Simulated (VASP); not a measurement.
Here is a VASP 6.6.1 calculation.

The input INCAR:

```
PREC     = Accurate       # precision mode
ENCUT    = 520            # plane-wave cutoff, eV
EDIFF    = 1E-7           # SCF threshold, eV
ISMEAR   = 0              # smearing method
SIGMA    = 0.05           # smearing width, eV
LREAL    = False          # projectors in reciprocal space
LASPH    = True           # aspherical terms in the spheres
NELM     = 60             # most SCF steps
ALGO     = Normal         # electronic algorithm
ISIF     = 2              # what is computed and relaxed
LWAVE    = False          # write WAVECAR
LCHARG   = False          # write CHGCAR
GGA      = PE             # functional
NBANDS   = 16             # bands
```

KPOINTS

```
Automatic mesh
0
Gamma
  10 10 10
```

The input POSCAR:

```
SbMo
1.0
    0.0000000000      3.0319998638      3.0319998638
    3.0626261251     -0.0306262613      3.0626261251
    3.0626261251      3.0626261251     -0.0306262613
Mo Sb
1 1
Direct
    0.0000000000      0.0000000000      0.0000000000
    0.2500000000      0.2500000000      0.2500000000
```

Potentials or basis: VASP PAW PBE potentials, release 64 (Mo_sv, Sb).

Run with:

```sh
$ cat potpaw_PBE.64/Mo_sv/POTCAR potpaw_PBE.64/Sb/POTCAR > POTCAR
$ mpirun -np 1 vasp_std > vasp.out
```

(1) What does it give for the band gap on the k mesh?

(2) Predict the pressure.

Results:

(1) zero (an odd number of electrons rules out a gap without spin polarisation).

(2) 0.0 GPa.

Caveat: spin-orbit coupling is left out, which moves the levels of the heavy elements.

The PBE single point behind this (2 atoms in its input) needed 45 s of wall time on one MPI rank of Intel Xeon 6975P-C (Granite Rapids). The host was shared with other jobs, which can slow a run.
